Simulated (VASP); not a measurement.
# InGaN2 (Cm) in VASP: single point with PBEsol

Aim: the single point of InGaN2 with PBEsol.

All numbers are computed with VASP 6.6.1; they aren't measurements. Logs are shortened: lines on timing, memory, paths and dates and some standing lists are left out, and cuts for length are marked.

**1. The cell of the first run**

It takes space group Cm (No. 8, monoclinic). Conventional cell: a = 5.809 Å, b = 3.354 Å, c = 11.378 Å, α = 90.00°, β = 104.79°, γ = 90.00°. In (site symmetry m) has 5 N at 2.10 to 2.74 Å within 2.8 Å. Within 2.8 Å of In (site symmetry m) lie 4 N at 2.10 to 2.17 Å. Ga (site symmetry m) has 4 N at 1.92 to 2.02 Å within 2.6 Å. Ga (site symmetry m) has 4 N at 1.92 to 2.02 Å within 2.6 Å. N (site symmetry m) has 1 Ga at 1.92 Å and 3 In at 2.10 Å within 2.6 Å. N (site symmetry m) has 1 Ga at 1.92 Å and 3 In at 2.10 Å within 2.6 Å. N (site symmetry m) has 3 Ga at 2.02 Å and 2 In at 2.74 Å within 2.8 Å. N (site symmetry m) has 3 Ga at 2.02 Å and 1 In at 2.17 Å within 2.7 Å.

**2. Single point, PBEsol**

Input file INCAR:

```
SYSTEM = InGaN2
PREC = Accurate ; ENCUT = 600
EDIFF = 1E-6 ; ISMEAR = 0
SIGMA = 0.03 ; LREAL = .False.
LASPH = .True. ; NELM = 120
ALGO = Normal ; ISIF = 2
LWAVE = .False. ; LCHARG = .True.
GGA = PS ; LELF = .True.
LVHAR = .True. ; NBANDS = 46
ISYM = 0 ; GGA_COMPAT = .False.
```

Input file KPOINTS:

```
regular mesh
0
Gamma
  11 11 3
  0 0 0
```

Input file POSCAR:

```
InGaN2
1.0
   -3.3538133462      0.0000000000      0.0000000000
   -1.6769066731     -2.9044875574      0.0000000000
   -1.6769066731      0.0000000000     11.0011161654
In Ga N
2 2 4
Direct
   -0.0493003048      0.0000000000      0.0986006095
   -0.2993003048      0.0000000000      0.5986006095
    0.2426662309      0.6666666667      0.8480008715
    0.4926662309      0.6666666667      0.3480008715
    0.3301299553      0.6666666667      0.6730734228
    0.5801299553      0.6666666667      0.1730734228
   -0.4506622982      0.0000000000      0.9013245963
   -0.2006622982      0.0000000000      0.4013245963
```

Potentials or basis: VASP PAW PBE potentials, release 64 (In_d, Ga_d, N).

Started as:

```
$ cat potpaw_PBE.64/In_d/POTCAR potpaw_PBE.64/Ga_d/POTCAR potpaw_PBE.64/N/POTCAR > POTCAR
$ mpirun -np 1 vasp_std > vasp.out
```

OUTCAR:

```text
SYSTEM = InGaN2
   PREC = Accurate
   ENCUT = 600
   EDIFF = 1E-6
   ISMEAR = 0
   LREAL = .False.
   LASPH = .True.
   NELM = 120
   ISIF = 2
   GGA = PS
   ISYM = 0

 ion  position               nearest neighbor table
   1  0.951  0.000  0.099-   6 2.10   6 2.10   6 2.10   7 2.74   7 2.74   3 2.92   4 3.36   4 3.36
                             4 3.36
   2  0.701  0.000  0.599-   5 2.10   5 2.10   5 2.10   8 2.17   3 3.36   3 3.36   3 3.36   4 3.37
                             4 3.37   4 3.37
   3  0.243  0.667  0.848-   5 1.92   7 2.02   7 2.02   7 2.02   1 2.92   2 3.36   2 3.36   2 3.36

   4  0.493  0.667  0.348-   6 1.92   8 2.02   8 2.02   8 2.02   1 3.36   1 3.36   1 3.36   2 3.37
                             2 3.37   2 3.37
   5  0.330  0.667  0.673-   3 1.92   2 2.10   2 2.10   2 2.10
   6  0.580  0.667  0.173-   4 1.92   1 2.10   1 2.10   1 2.10
   7  0.549  0.000  0.901-   3 2.02   3 2.02   3 2.02   1 2.74   1 2.74
   8  0.799  0.000  0.401-   4 2.02   4 2.02   4 2.02   2 2.17

IMPORTANT INFORMATION: All symmetrisations will be switched off!
NOSYMM: (Re-)initialisation of all symmetry stuff for point group C_1.

----------------------------------------------------------------------------------------

                                     Primitive cell

  volume of cell :     107.1631

  direct lattice vectors                    reciprocal lattice vectors
    -3.353813346  0.000000000  0.000000000    -0.298168054  0.172147406 -0.045449934
    -1.676906673 -2.904487557  0.000000000     0.000000000 -0.344294813  0.000000000
    -1.676906673  0.000000000 11.001116165     0.000000000  0.000000000  0.090899867

  length of vectors
     3.353813346  3.353813346 11.128188212     0.347281751  0.344294813  0.090899867

  position of ions in fractional coordinates (direct lattice)
     0.950699695  0.000000000  0.098600609
     0.700699695  0.000000000  0.598600609
     0.242666231  0.666666667  0.848000871
     0.492666231  0.666666667  0.348000871
     0.330129955  0.666666667  0.673073423
     0.580129955  0.666666667  0.173073423
     0.549337702  0.000000000  0.901324596
     0.799337702  0.000000000  0.401324596

  ion indices of the primitive-cell ions
   primitive index   ion index
                 1           1
                 2           2
                 3           3
                 4           4
                 5           5
                 6           6
                 7           7
                 8           8

----------------------------------------------------------------------------------------

 KPOINTS: regular mesh

Automatic generation of k-mesh.
 Grid dimensions read from file:
 generate k-points for:   11   11    3

 Generating k-lattice:

  Cartesian coordinates                     Fractional coordinates (reciprocal lattice)
    -0.027106187  0.015649764 -0.004131812     0.090909091  0.000000000  0.000000000
     0.000000000 -0.031299528  0.000000000     0.000000000  0.090909091  0.000000000
     0.000000000  0.000000000  0.030299956     0.000000000  0.000000000  0.333333333

  Length of vectors
     0.031571068  0.031299528  0.030299956

  Shift w.r.t. Gamma in fractional coordinates (k-lattice)
     0.000000000  0.000000000  0.000000000

 -----------------------------------------------------------------------------
|                                                                             |
|           W    W    AA    RRRRR   N    N  II  N    N   GGGG   !!!           |
|           W    W   A  A   R    R  NN   N  II  NN   N  G    G  !!!           |
|           W    W  A    A  R    R  N N  N  II  N N  N  G       !!!           |
|           W WW W  AAAAAA  RRRRR   N  N N  II  N  N N  G  GGG   !            |
|           WW  WW  A    A  R   R   N   NN  II  N   NN  G    G                |
|           W    W  A    A  R    R  N    N  II  N    N   GGGG   !!!           |
|                                                                             |
|     Your reciprocal lattice and k-lattice belong to different lattice       |
|     classes:                                                                |
|                                                                             |
|        The reciprocal lattice is body-centered orthorhombic,                |
|        whereas your k-lattice is base-centered monoclinic.                  |
|                                                                             |
|     Results are often still useful ...                                      |
|                                                                             |
 -----------------------------------------------------------------------------

 WARNING: IBZKPT: internal override: KBLOWUP is changed to .FALSE.
      ... skipping the blow-up phase ...

 Subroutine IBZKPT returns following result:
 ===========================================

 Found    182 irreducible k-points:

 Following reciprocal coordinates:
            Coordinates               Weight
  0.000000  0.000000  0.000000      1.000000
  0.090909 -0.000000  0.000000      2.000000
  0.181818 -0.000000  0.000000      2.000000
  0.272727  0.000000  0.000000      2.000000
  0.363636 -0.000000  0.000000      2.000000
  0.454545 -0.000000  0.000000      2.000000
[... 16 lines left out ...]
  0.454545  0.181818  0.000000      2.000000
 -0.454545  0.181818 -0.000000      2.000000
 [... further k-points ...]
   k-points           NKPTS =    182   k-points in BZ     NKDIM =    182   number of bands    NBANDS=     46
   number of dos      NEDOS =    301   number of ions     NIONS =      8
   total plane-waves  NPLWV =  70560
   dimension x,y,z NGX =    28 NGY =   28 NGZ =   90
   dimension x,y,z NGXF=    56 NGYF=   56 NGZF=  180
   ions per type =               2   2   4
   NGX,Y,Z   is equivalent  to a cutoff of  13.88, 13.88, 13.45 a.u.
   NGXF,Y,Z  is equivalent  to a cutoff of  27.76, 27.76, 26.89 a.u.
 SYSTEM =  InGaN2
   PREC   = accura    normal or accurate (medium, high low for compatibility)
   ISTART =      0    job   : 0-new  1-cont  2-samecut
   ICHARG =      2    charge: 1-file 2-atom 10-const
   ISPIN  =      1    spin polarized calculation?
   LNONCOLLINEAR =      F non collinear calculations
   LSORBIT =      F    spin-orbit coupling
   LASPH  =      T    aspherical Exc in radial PAW
   ENCUT  =  600.0 eV  44.10 Ry    6.64 a.u.   6.70  6.70 22.23*2*pi/ulx,y,z
   NELM   =    120;   NELMIN=  2; NELMDL= -5     # of ELM steps
   EDIFF  = 0.1E-05   stopping-criterion for ELM
   LREAL  =      F    real-space projection
   EDIFFG = 0.1E-04   stopping-criterion for IOM
   NSW    =      0    number of steps for IOM
   IBRION =     -1    ionic relax: 0-MD 1-quasi-New 2-CG
   NFREE  =      0    steps in history (QN), initial steepest desc. (CG)
   ISIF   =      2    stress and relaxation
   ISYM   =      0    0-nonsym 1-usesym 2-fastsym
   POTIM  = 0.5000    time-step for ionic-motion
   TEBEG  =    0.0;   TEEND  =   0.0 temperature during run
   PSTRESS=    0.0 pullay stress
   NELECT =      72.0000    total number of electrons
   NUPDOWN=      -1.0000    fix difference up-down
   EMIN   =  10.00;   EMAX   =-10.00  energy-range for DOS
   EFERMI =   0.00;   METHOD = LEGACY
   ISMEAR =     0;   SIGMA  =   0.03  broadening in eV -4-tet -1-fermi 0-gaus
   EFERMI_NEDOS =   21; number of points for ismear=-14 and -15
   IALGO  =     38    algorithm
   IMIX   =      4    mixing-type and parameters
     AMIX     =   0.40;   BMIX     =  1.00
     AMIX_MAG =   1.60;   BMIX_MAG =  1.00
  volume/ion in A,a.u.               =      13.40        90.40
  Fermi-wavevector in a.u.,A,eV,Ry     =   1.433851  2.709585 27.972598  2.055928
  Thomas-Fermi vector in A             =   2.553324
   LORBIT       =      0    0 simple, 1 ext, 2 COOP (PROOUT), +10 PAW based schemes
   GGA     = PS    functional components
   LHFCALC =     F    Hartree Fock is set to
   AEXX    =    0.0000 exact exchange contribution
   IVDW    =     0    specifies the selected vdW correction
   LEPSILON=     F    determine dielectric tensor
   LRPA    =     F    only Hartree local field effects (RPA)
 non-spin polarized calculation
 Gauss-broadening in eV      SIGMA  =   0.03
  energy-cutoff  :      600.00
  volume of cell :      107.16
 maximum number of plane-waves:      3605
   NGX = 13   NGY = 13   NGZ = 45

 number of electron      72.0000002 magnetization

 Free energy of the ion-electron system (eV)
  ---------------------------------------------------
  ext. energy  EPLUGINS =         0.00000000
  ---------------------------------------------------
  free energy    TOTEN  =       -47.97672805 eV

  energy without entropy =      -47.97672271  energy(sigma->0) =      -47.97672538

 E-fermi :   6.1421     XC(G=0): -11.4244

 val. band max:        6.0882549721   @ k =   0.0000   0.0000   0.0000
 cond. band min:       6.1933094822   @ k =   0.0000   0.0000   0.0000
 fundamental gap:      0.1050545101
 Fermi energy:         6.1420994456

 k-point     1 :       0.0000    0.0000    0.0000
  band No.  band energies     occupation
      1      -9.3907      2.00000
      2      -9.0469      2.00000
      3      -9.0118      2.00000
      4      -8.5399      2.00000
      5      -7.6991      2.00000
      6      -7.6710      2.00000
[... 38 lines left out ...]
     45      15.0132      0.00000
     46      15.0806      0.00000

 k-point     2 :       0.0909   -0.0000    0.0000
  band No.  band energies     occupation
      1      -9.3597      2.00000
      2      -9.0362      2.00000
      3      -8.9927      2.00000
      4      -8.5187      2.00000
      5      -7.7038      2.00000
      6      -7.6576      2.00000
[... 38 lines left out ...]
     45      15.1199      0.00000
     46      15.2617      0.00000

 k-point     3 :       0.1818   -0.0000    0.0000
  band No.  band energies     occupation
      1      -9.3074      2.00000
      2      -9.0166      2.00000
      3      -8.9429      2.00000
      4      -8.4660      2.00000
      5      -7.6941      2.00000
      6      -7.6304      2.00000
[... 38 lines left out ...]
     45      14.5515      0.00000
     46      15.2420      0.00000

 k-point     4 :       0.2727    0.0000    0.0000
  band No.  band energies     occupation
      1      -9.2983      2.00000
      2      -9.0167      2.00000
      3      -8.8748      2.00000
      4      -8.4123      2.00000
      5      -7.6848      2.00000
      6      -7.6077      2.00000
[... 920 lines left out ...]
     45      13.8881      0.00000
     46      14.6403      0.00000

 k-point    23 :       0.4545    0.1818    0.0000
  band No.  band energies     occupation
      1      -9.3199      2.00000
      2      -9.0317      2.00000
      3      -8.8006      2.00000
      4      -8.3714      2.00000
      5      -7.6416      2.00000
      6      -7.6222      2.00000
[... 38 lines left out ...]
     45      14.1900      0.00000
     46      14.2808      0.00000

 k-point    24 :      -0.4545    0.1818   -0.0000
  band No.  band energies     occupation
      1      -9.3363      2.00000
      2      -9.0440      2.00000
      3      -8.7808      2.00000
      4      -8.3635      2.00000
      5      -7.6447      2.00000
      6      -7.6182      2.00000
[... 38 lines left out ...]
     45      13.9851      0.00000
     46      14.4755      0.00000

 [... further k-points ...]
[... 5 lines left out ...]
  --------------------------------------------------------------------------------------
  -------------------------------------------------------------------------------------
  Total       -2.8674939      0.0567930     -0.2230006     -0.0000737      0.4412828     -0.0008800
  in kB      -42.8714253      0.8491032     -3.3340451     -0.0011016      6.5975454     -0.0131573
  external PRESSURE =     -15.1187891 kB  Pullay stress =       0.0000000 kB

 VOLUME and BASIS-vectors are now :
 -----------------------------------------------------------------------------
  energy-cutoff  :      600.00
  volume of cell :      107.16
      direct lattice vectors                 reciprocal lattice vectors
    -3.353813346  0.000000000  0.000000000    -0.298168054  0.172147406 -0.045449934
    -1.676906673 -2.904487557  0.000000000     0.000000000 -0.344294813  0.000000000
    -1.676906673  0.000000000 11.001116165     0.000000000  0.000000000  0.090899867

 POSITION                                       TOTAL-FORCE (eV/Angst)
 -----------------------------------------------------------------------------------
     -3.35381      0.00000      1.08472        -0.000089     -0.248182     -0.444718
     -3.35381      0.00000      6.58527        -0.000126      0.005814      0.165467
     -3.35381     -1.93633      9.32896        -0.000087      0.424840     -0.211630
     -3.35381     -1.93633      3.82840        -0.000129      0.053690      0.162889
     -3.35381     -1.93633      7.40456         0.000133     -0.046141     -0.154017
     -3.35381     -1.93633      1.90400         0.000167      0.218269      0.002190
     -3.35381      0.00000      9.91558        -0.000014     -0.430908      0.598162
     -3.35381      0.00000      4.41502         0.000144      0.022617     -0.118344
 -----------------------------------------------------------------------------------
    total drift:                               -0.000106     -0.000641     -0.000980

  FREE ENERGIE OF THE ION-ELECTRON SYSTEM (eV)
  ---------------------------------------------------
  free  energy   TOTEN  =       -47.9767280502 eV

  energy  without entropy=      -47.9767227117  energy(sigma->0) =      -47.97672538
```

Run time: 49 min. Hardware: 1 thread of Intel Xeon 8259CL, shared host; peak memory 0.93 GiB.

Results:

```yaml
Free_energy: -47.9767 eV
Pressure: -1.5 GPa
Largest_force: 0.737 eV/Å
Band_gap_on_the_k_mesh: 0.10 eV
```

Forces in eV/Å, atoms in the order of the input:
```
In   0.000 -0.248 -0.445
In   0.000  0.006  0.165
Ga   0.000  0.425 -0.212
Ga   0.000  0.054  0.163
N    0.000 -0.046 -0.154
N    0.000  0.218  0.002
N    0.000 -0.431  0.598
N    0.000  0.023 -0.118
```

Caveat: semilocal functionals underestimate gaps, and a narrow one can read as zero; the PAW data sets were made with another functional, which shifts forces and pressure a little; spin-orbit coupling is left out, which moves the levels of the heavy elements.
